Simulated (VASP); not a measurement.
**SnTe: single point with r2SCAN+D3(BJ)**

Crystal: SnTe.

```xyz
2
Lattice="0.0000 3.1291 3.1291 3.1291 0.0000 3.1291 3.1291 3.1291 0.0000" Properties=species:S:1:pos:R:3 pbc="T T T"
Sn    3.1291    3.1291    3.1291
Te    0.0000    0.0000    0.0000
```

* Program: VASP 6.6.1
* Task: single point
* Functional: r2SCAN
* Dispersion: D3(BJ)
* Potentials or basis: VASP PAW PBE potentials, release 64 (Sn_d, Te)
* Cutoff: 550 eV
* k mesh: 6 × 6 × 6
* Occupations: gaussian, width 0.05 eV
* Spin: no spin polarisation

The pressure is 1.7 GPa, the band gap on the k mesh is 0.04 eV and the dispersion energy per atom is -0.192 eV.

Levels at points of the mesh, in eV from the valence-band top:
```
           k point  band 6  band 7  band 8  band 9  band 10  band 11  band 12  band 13  band 14  band 15
(0.00, 0.00, 0.00)  -13.77   -4.75   -2.66   -2.66    -2.66     3.38     3.38     3.38     4.82     4.82
(0.50, 0.00, 0.00)  -12.35   -9.04   -2.28   -2.28     0.00     0.04     0.13     0.13     8.17     9.07
(0.50, 0.50, 0.00)  -12.00   -6.90   -6.25   -4.34    -4.34     2.13     5.12     5.12     6.79     9.14
```

Wall time 94 s on 1 thread of Intel Xeon 8481C (shared host), peak memory 0.22 GiB.

Caveat: three body term missing; semilocal functionals underestimate gaps, and a narrow one can read as zero; the PAW data sets were made with another functional, which shifts forces and pressure a little; spin-orbit coupling is left out, which moves the levels of the heavy elements. A k mesh can miss the band edges.
